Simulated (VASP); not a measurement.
# Mo (P6/mmm) in VASP: single point with LDA

Aim: the single point of Mo with LDA.

All numbers are computed with VASP 6.6.1; they aren't measurements. Logs are shortened: lines on timing, memory, paths and dates and some standing lists are left out, and cuts for length are marked.

### Step 1. The cell of the first run

It takes space group P6/mmm (No. 191, hexagonal). The conventional cell has a = 2.941 Å, b = 2.941 Å, c = 2.555 Å, α = 90.00°, β = 90.00°, γ = 120.00°. Mo (site symmetry 6/mmm) has 8 Mo at 2.56 to 2.94 Å within 3.4 Å.

This isn't the form of Mo at room conditions, which is bcc.

### Step 2. Single point, LDA

Input file INCAR:

```
PREC = Accurate
ENCUT = 500
EDIFF = 1E-6
ISMEAR = 0
SIGMA = 0.15
LREAL = F
LASPH = T
NELM = 120
ALGO = Normal
ISIF = 2
LWAVE = F
LCHARG = F
NBANDS = 13
GGA_COMPAT = F
```

Input file KPOINTS:

```
regular mesh
0
Gamma
  18 18 18
```

Input file POSCAR:

```
Mo
1.0
    2.9406736770      0.0000000000      0.0000000000
   -1.4703368385      2.5466981085      0.0000000000
    0.0000000000      0.0000000000      2.5551807000
Mo
1
Direct
    0.0000000000      0.0000000000      0.5000000000
```

Potentials or basis: VASP PAW LDA potentials, release 64 (Mo_sv).

Run with:

```sh
$ cat potpaw_LDA.64/Mo_sv/POTCAR > POTCAR
$ mpirun -np 1 vasp_std > vasp.out
```

OUTCAR:

```text
PREC = Accurate
   ENCUT = 500
   EDIFF = 1E-6
   ISMEAR = 0
   LREAL = F
   LASPH = T
   NELM = 120
   ISIF = 2

 ion  position               nearest neighbor table
   1  0.000  0.000  0.500-

  LATTYP: Found a hexagonal cell.
 ALAT       =     2.9406736770
 C/A-ratio  =     0.8689099780

  Lattice vectors:

 A1 = (   2.9406736770,   0.0000000000,   0.0000000000)
 A2 = (  -1.4703368385,   2.5466981085,   0.0000000000)
 A3 = (   0.0000000000,   0.0000000000,   2.5551807000)

Analysis of symmetry for initial positions (statically):
=====================================================================
 Subroutine PRICEL returns:
 Original cell was already a primitive cell.

 Routine SETGRP: Setting up the symmetry group for a
 hexagonal supercell.

 Subroutine GETGRP returns: Found 24 space group operations
 (whereof 24 operations were pure point group operations)
 out of a pool of 24 trial point group operations.

The static configuration has the point symmetry D_6h.

Analysis of symmetry for dynamics (positions and initial velocities):
=====================================================================
 Subroutine PRICEL returns:
 Original cell was already a primitive cell.

 Routine SETGRP: Setting up the symmetry group for a
 hexagonal supercell.

 Subroutine GETGRP returns: Found 24 space group operations
 (whereof 24 operations were pure point group operations)
 out of a pool of 24 trial point group operations.

The dynamic configuration has the point symmetry D_6h.

 Subroutine INISYM returns: Found 24 space group operations
 (whereof 24 operations are pure point group operations),
 and found     1 'primitive' translations

----------------------------------------------------------------------------------------

                                     Primitive cell

  volume of cell :      19.1358

  direct lattice vectors                    reciprocal lattice vectors
     2.940673677  0.000000000  0.000000000     0.340058133  0.196332655  0.000000000
    -1.470336838  2.546698108  0.000000000     0.000000000  0.392665309  0.000000000
     0.000000000  0.000000000  2.555180700     0.000000000  0.000000000  0.391361754

  length of vectors
     2.940673677  2.940673677  2.555180700     0.392665309  0.392665309  0.391361754

  position of ions in fractional coordinates (direct lattice)
     0.000000000  0.000000000  0.500000000

  ion indices of the primitive-cell ions
   primitive index   ion index
                 1           1

----------------------------------------------------------------------------------------

 KPOINTS: regular mesh

Automatic generation of k-mesh.
 Grid dimensions read from file:
 generate k-points for:   18   18   18

 Generating k-lattice:

  Cartesian coordinates                     Fractional coordinates (reciprocal lattice)
     0.018892118  0.010907370  0.000000000     0.055555556  0.000000000  0.000000000
     0.000000000  0.021814739  0.000000000     0.000000000  0.055555556  0.000000000
     0.000000000  0.000000000  0.021742320     0.000000000  0.000000000  0.055555556

  Length of vectors
     0.021814739  0.021814739  0.021742320

  Shift w.r.t. Gamma in fractional coordinates (k-lattice)
     0.000000000  0.000000000  0.000000000

 Subroutine IBZKPT returns following result:
 ===========================================

 Found    370 irreducible k-points:

 Following reciprocal coordinates:
            Coordinates               Weight
  0.000000  0.000000  0.000000      1.000000
  0.055556 -0.000000  0.000000      6.000000
  0.111111 -0.000000  0.000000      6.000000
  0.166667  0.000000  0.000000      6.000000
  0.222222  0.000000  0.000000      6.000000
  0.277778  0.000000  0.000000      6.000000
[... 16 lines left out ...]
  0.333333  0.111111  0.000000     12.000000
  0.388889  0.111111  0.000000     12.000000
 [... further k-points ...]
   k-points           NKPTS =    370   k-points in BZ     NKDIM =    370   number of bands    NBANDS=     13
   number of dos      NEDOS =    301   number of ions     NIONS =      1
   total plane-waves  NPLWV =  11520
   dimension x,y,z NGX =    24 NGY =   24 NGZ =   20
   dimension x,y,z NGXF=    48 NGYF=   48 NGZF=   40
   ions per type =               1
   NGX,Y,Z   is equivalent  to a cutoff of  13.57, 13.57, 13.01 a.u.
   NGXF,Y,Z  is equivalent  to a cutoff of  27.14, 27.14, 26.02 a.u.
 SYSTEM =  unknown system
   PREC   = accura    normal or accurate (medium, high low for compatibility)
   ISTART =      0    job   : 0-new  1-cont  2-samecut
   ICHARG =      2    charge: 1-file 2-atom 10-const
   ISPIN  =      1    spin polarized calculation?
   LNONCOLLINEAR =      F non collinear calculations
   LSORBIT =      F    spin-orbit coupling
   LASPH  =      T    aspherical Exc in radial PAW
   ENCUT  =  500.0 eV  36.75 Ry    6.06 a.u.   5.36  5.36  4.66*2*pi/ulx,y,z
   NELM   =    120;   NELMIN=  2; NELMDL= -5     # of ELM steps
   EDIFF  = 0.1E-05   stopping-criterion for ELM
   LREAL  =      F    real-space projection
   EDIFFG = 0.1E-04   stopping-criterion for IOM
   NSW    =      0    number of steps for IOM
   IBRION =     -1    ionic relax: 0-MD 1-quasi-New 2-CG
   NFREE  =      0    steps in history (QN), initial steepest desc. (CG)
   ISIF   =      2    stress and relaxation
   ISYM   =      2    0-nonsym 1-usesym 2-fastsym
   POTIM  = 0.5000    time-step for ionic-motion
   TEBEG  =    0.0;   TEEND  =   0.0 temperature during run
   PSTRESS=    0.0 pullay stress
   NELECT =      14.0000    total number of electrons
   NUPDOWN=      -1.0000    fix difference up-down
   EMIN   =  10.00;   EMAX   =-10.00  energy-range for DOS
   EFERMI =   0.00;   METHOD = LEGACY
   ISMEAR =     0;   SIGMA  =   0.15  broadening in eV -4-tet -1-fermi 0-gaus
   EFERMI_NEDOS =   21; number of points for ismear=-14 and -15
   IALGO  =     38    algorithm
   IMIX   =      4    mixing-type and parameters
     AMIX     =   0.40;   BMIX     =  1.00
     AMIX_MAG =   1.60;   BMIX_MAG =  1.00
  volume/ion in A,a.u.               =      19.14       129.13
  Fermi-wavevector in a.u.,A,eV,Ry     =   1.475148  2.787625 29.607108  2.176061
  Thomas-Fermi vector in A             =   2.589832
   LORBIT       =      0    0 simple, 1 ext, 2 COOP (PROOUT), +10 PAW based schemes
   GGA     = CA    functional components
   LHFCALC =     F    Hartree Fock is set to
   AEXX    =    0.0000 exact exchange contribution
   IVDW    =     0    specifies the selected vdW correction
   LEPSILON=     F    determine dielectric tensor
   LRPA    =     F    only Hartree local field effects (RPA)
 non-spin polarized calculation
 Gauss-broadening in eV      SIGMA  =   0.15
  energy-cutoff  :      500.00
  volume of cell :       19.14
 maximum number of plane-waves:       514
 NGX is ok and might be reduce to    24

 number of electron      14.0000001 magnetization

 Free energy of the ion-electron system (eV)
  ---------------------------------------------------
  ext. energy  EPLUGINS =         0.00000000
  ---------------------------------------------------
  free energy    TOTEN  =       -10.91638492 eV

  energy without entropy =      -10.90116205  energy(sigma->0) =      -10.90877348

 E-fermi :   9.2101     XC(G=0): -12.4112

 val. band max:        9.2090748447   @ k =   0.1111  -0.0000   0.5000
 cond. band min:       9.2145506290   @ k =   0.1111   0.0556   0.4444
 fundamental gap:      0.0054757843
 Fermi energy:         9.2100892815

 k-point     1 :       0.0000    0.0000    0.0000
  band No.  band energies     occupation
      1     -51.3773      2.00000
      2     -25.1848      2.00000
      3     -25.1848      2.00000
      4     -24.7571      2.00000
      5       3.0882      2.00000
      6       5.5637      2.00000
      7       8.5127      2.00000
      8       8.5127      2.00000
      9      12.9317      0.00000
     10      12.9317      0.00000
     11      21.7088      0.00000
     12      25.7211      0.00000
     13      27.2659      0.00000

 k-point     2 :       0.0556   -0.0000    0.0000
  band No.  band energies     occupation
      1     -51.3744      2.00000
      2     -25.2073      2.00000
      3     -25.1900      2.00000
      4     -24.7551      2.00000
      5       3.1864      2.00000
      6       5.5962      2.00000
      7       8.4235      2.00000
      8       8.5977      2.00000
      9      12.8576      0.00000
     10      12.9185      0.00000
     11      21.9110      0.00000
     12      25.8979      0.00000
     13      26.7904      0.00000

 k-point     3 :       0.1111   -0.0000    0.0000
  band No.  band energies     occupation
      1     -51.3661      2.00000
      2     -25.2717      2.00000
      3     -25.2049      2.00000
      4     -24.7491      2.00000
      5       3.4696      2.00000
      6       5.6913      2.00000
      7       8.1892      2.00000
      8       8.8494      1.99933
      9      12.6520      0.00000
     10      12.8806      0.00000
     11      22.4381      0.00000
     12      25.7445      0.00000
     13      26.4061      0.00000
[... 305 lines left out ...]
 k-point    23 :       0.3333    0.1111    0.0000
  band No.  band energies     occupation
      1     -51.2885      2.00000
      2     -25.8035      2.00000
      3     -25.3835      2.00000
      4     -24.6936      2.00000
      5       5.5894      2.00000
      6       6.1745      2.00000
      7       8.4315      2.00000
      8      11.2245      0.00000
      9      12.4056      0.00000
     10      12.4120      0.00000
     11      18.1144      0.00000
     12      20.7833      0.00000
     13      26.9716      0.00000

 k-point    24 :       0.3889    0.1111    0.0000
  band No.  band energies     occupation
      1     -51.2806      2.00000
      2     -25.8553      2.00000
      3     -25.4020      2.00000
      4     -24.6879      2.00000
      5       5.5865      2.00000
      6       6.2016      2.00000
      7       9.0042      1.94774
      8      11.1040      0.00000
      9      12.3645      0.00000
     10      13.0036      0.00000
     11      17.1748      0.00000
     12      20.2028      0.00000
     13      26.6947      0.00000

 [... further k-points ...]

------------------------ aborting loop because EDIFF is reached ----------------------------------------

  FORCE on cell =-STRESS in cart. coord.  units (eV):
  Direction    XX          YY          ZZ          XY          YZ          ZX
  --------------------------------------------------------------------------------------
  -------------------------------------------------------------------------------------
  Total       -3.5064890     -3.5064890     -3.1190936      0.0000000     -0.0000000      0.0000000
  in kB     -293.5872217   -293.5872217   -261.1518331      0.0000000     -0.0000000      0.0000000
  external PRESSURE =    -282.7754255 kB  Pullay stress =       0.0000000 kB

 VOLUME and BASIS-vectors are now :
 -----------------------------------------------------------------------------
  energy-cutoff  :      500.00
  volume of cell :       19.14
      direct lattice vectors                 reciprocal lattice vectors
     2.940673677  0.000000000  0.000000000     0.340058133  0.196332655  0.000000000
    -1.470336838  2.546698108  0.000000000     0.000000000  0.392665309  0.000000000
     0.000000000  0.000000000  2.555180700     0.000000000  0.000000000  0.391361754

 POSITION                                       TOTAL-FORCE (eV/Angst)
 -----------------------------------------------------------------------------------
      0.00000      0.00000      1.27759        -0.000000      0.000000      0.000000
 -----------------------------------------------------------------------------------
    total drift:                                0.000000      0.000000     -0.000000

  FREE ENERGIE OF THE ION-ELECTRON SYSTEM (eV)
  ---------------------------------------------------
  free  energy   TOTEN  =       -10.9163849170 eV

  energy  without entropy=      -10.9011620527  energy(sigma->0) =      -10.90877348
```

It took 26 s on 1 thread of Intel Xeon 8481C, shared host; peak memory 0.19 GiB.

Results:

```
Free energy            : -10.9164 eV
Pressure               : -28.3 GPa
Band gap on the k mesh : zero (bands 7 and 8 overlap by 1.35 eV)
```

Stress tensor (GPa, compression positive):
```
-29.36   0.00   0.00
  0.00 -29.36   0.00
  0.00   0.00 -26.12
```

Levels at points of the mesh, in eV from the Fermi level:
```csv
k point,band 5,band 6,band 7,band 8,band 9,band 10
"(0.00, 0.00, 0.00)",-6.12,-3.65,-0.70,-0.70,3.72,3.72
"(0.50, 0.00, 0.00)",-3.97,-3.03,0.65,1.78,3.27,3.30
"(0.00, 0.00, 0.50)",-2.82,0.12,0.12,0.22,0.22,0.69
"(0.50, 0.00, 0.50)",-4.34,-2.25,-0.79,3.70,5.38,6.38
```

Caveat: the cell stands under tension.
